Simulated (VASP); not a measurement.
Crystal: Li.

```
Li
1.0
     2.33298   -4.31761   -0.04297
     2.48555    4.40573    0.01018
    -0.03856    0.03611    5.91379
Li
6
Direct
  0.63456 0.32616 0.22642
  0.65648 0.33736 0.78117
  0.34647 0.69955 0.25997
  0.36809 0.67284 0.74608
  0.97164 0.94993 0.52111
  0.02276 0.01416 0.96525
```

```yaml
Program: VASP 6.6.1
Task: relaxation of cell and atoms
Functional: PBE
Potentials_or_basis: VASP PAW PBE potentials, release 64 (Li_sv)
Cutoff: 600 eV
k_mesh: 6 × 6 × 4
Occupations: gaussian, width 0.2 eV
Spin: no spin polarisation
```

At the start: pressure 0.1 GPa; volume 20.71 Å³/atom.

Problem. Where does the relaxation end?

Solution. Over 12 steps the energy falls by 44.3 meV/atom and the volume is 20.05 Å³/atom (-3.2 %); space group P1 (No. 1, to 0.1 Å) before, Cmcm (No. 63, to 0.1 Å).

Step by step:
| step | energy change (eV) | largest force (eV/Å) | pressure (GPa) | volume (Å³) |
| --- | --- | --- | --- | --- |
| 1 | 0.0000 | 0.5216 | 0.05 | 124.24 |
| 2 | -0.0563 | 0.4546 | -0.06 | 124.36 |
| 3 | -0.1775 | 0.2793 | -0.30 | 124.70 |
| 4 | -0.2234 | 0.2286 | -0.45 | 125.35 |
| 5 | -0.2360 | 0.1749 | -0.45 | 125.15 |
| 6 | -0.2496 | 0.1516 | -0.22 | 122.62 |
| 7 | -0.2577 | 0.1192 | 0.11 | 119.33 |
| 8 | -0.2579 | 0.1130 | 0.16 | 118.71 |
| 9 | -0.2625 | 0.0699 | 0.11 | 119.24 |
| 10 | -0.2652 | 0.0283 | 0.02 | 119.98 |
| 11 | -0.2653 | 0.0311 | 0.02 | 120.09 |
| 12 | -0.2658 | 0.0231 | -0.01 | 120.29 |

Final structure:
```cif
data_structure
_symmetry_space_group_name_H-M 'P 1'
_symmetry_Int_Tables_number 1
_cell_length_a 4.9251
_cell_length_b 4.9160
_cell_length_c 5.7298
_cell_angle_alpha 90.029
_cell_angle_beta 89.917
_cell_angle_gamma 119.877
_cell_volume 120.29
loop_
_atom_site_label
_atom_site_type_symbol
_atom_site_fract_x
_atom_site_fract_y
_atom_site_fract_z
_atom_site_occupancy
Li1 Li 0.66293 0.33561 0.25126 1
Li2 Li 0.67090 0.33110 0.75138 1
Li3 Li 0.32832 0.66868 0.25090 1
Li4 Li 0.33761 0.66377 0.75001 1
Li5 Li 0.00007 0.99954 0.49868 1
Li6 Li 0.00018 0.00131 0.99778 1
```

Caveat: the cutoff is under 1.25 times the usual one of these potentials, so pressure, stress and relaxed cells hold a basis-set (Pulay) error.

The PBE cell relaxation behind this (6 atoms in its input) took 16 min of wall time on one MPI rank of Intel Xeon 6975P-C (Granite Rapids). Launch command: `mpirun -np 1 vasp_std > vasp.out`. The host was shared, so the time is rough.
